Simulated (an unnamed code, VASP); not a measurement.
One calculation of Bi2Se3, two programs

```xyz
5
Lattice="2.0715 1.1960 9.5453 -2.0715 1.1960 9.5453 0.0000 -2.3920 9.5453" Properties=species:S:1:pos:R:3 pbc="T T T"
Bi    0.0000    0.0000   17.1587
Bi    0.0000    0.0000   11.4773
Se    0.0000    0.0000   22.5738
Se    0.0000    0.0000    6.0622
Se    0.0000    0.0000    0.0000
```

Alike in both runs: task single point; functional PBEsol; k mesh 8 × 8 × 8; occupations fermi-dirac, width 0.05 eV; no spin polarisation.

|  | VASP | unnamed code |
| --- | --- | --- |
| version | VASP 6.6.1 | unnamed code |
| potentials or method | VASP PAW PBE potentials, release 64 (Bi_d, Se), cutoff 520 eV | all-electron LAPW, scalar-relativistic |

|  | VASP | unnamed code | unnamed code less VASP |
| --- | --- | --- | --- |
| gap on the k mesh at the Fermi level (eV) | 0.14 | 0.14 | +0.003 |
| least direct gap on the mesh (eV) | 0.14 | 0.14 | +0.003 |
| pressure (GPa) | -0.3 | -0.3 | -0.03 |
| rms of the force components (eV/Å) | 0.067 | 0.061 | -0.0060 |

VASP's potentials were made for PBE, not for PBEsol. Atom by atom the forces differ by 0.007 eV/Å (rms over components). The unnamed code ran all-electron here, and VASP with PAW potentials.

Neither program's run includes spin-orbit coupling.

How long it took:

- unnamed code: 21 s of wall time on 4 threads of an Intel Xeon 6975P-C (Granite Rapids), started by `dft run input.yaml --threads 4 --pin off --max-ram 12288MiB --backend cpu --events-out ev --progress --plain --runs-dir out`.

Each time is that of a single run on a host shared with other jobs, which can slow it. A time includes anything else that the run computed. The unnamed code was a development build.
